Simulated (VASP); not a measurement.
Set up this calculation in VASP 6.6.1, as the native input.

| Quantity | Value |
| --- | --- |
| Task | single point |
| Functional | PBEsol |
| Potentials or basis | VASP PAW PBE potentials, release 64 (Zr_sv, S) |
| Cutoff | 500 eV |
| k mesh | 12 × 12 × 12 |
| Occupations | gaussian, width 0.05 eV |
| Spin | no spin polarisation |
| Dipole correction | no |
| Further INCAR settings | ALGO = Normal; EDIFF = 1e-06; NBANDS = 16 |

The structure of ZrS lies in POSCAR:

```
ZrS
1.0
    0.0000000000      2.5822446051      2.5822446051
    2.5822446051      0.0000000000      2.5822446051
    2.5822446051      2.5822446051      0.0000000000
Zr S
1 1
Direct
    0.5000000000      0.5000000000      0.5000000000
    0.0000000000      0.0000000000      0.0000000000
```

These files were run (other wordings do the same):

INCAR

```
SYSTEM = ZrS
  PREC = Accurate
  ENCUT = 500
  EDIFF = 1E-6
  ISMEAR = 0
  SIGMA = 0.05
  LREAL = .FALSE.
  LASPH = .TRUE.
  NELM = 120
  ALGO = Normal
  ISIF = 2
  LWAVE = .FALSE.
  LCHARG = .TRUE.
  GGA = PS
  LELF = .TRUE.
  LVHAR = .TRUE.
  NBANDS = 16
  GGA_COMPAT = .FALSE.
```

KPOINTS

```
regular mesh
0
G
  12 12 12
  0 0 0
```

Potentials or basis: VASP PAW PBE potentials, release 64 (Zr_sv, S).

Command:

```console
$ cat potpaw_PBE.64/Zr_sv/POTCAR potpaw_PBE.64/S/POTCAR > POTCAR
$ mpirun -np 1 vasp_std > vasp.out
```

It gave:

The pressure is 0.3 GPa and the band gap on the k mesh is zero (bands 9 and 10 overlap by 3.06 eV).

Caveat: the PAW data sets were made with another functional, which shifts forces and pressure a little.

Wall time 34 s on 1 thread of Intel Xeon 8481C (shared host), peak memory 0.18 GiB.
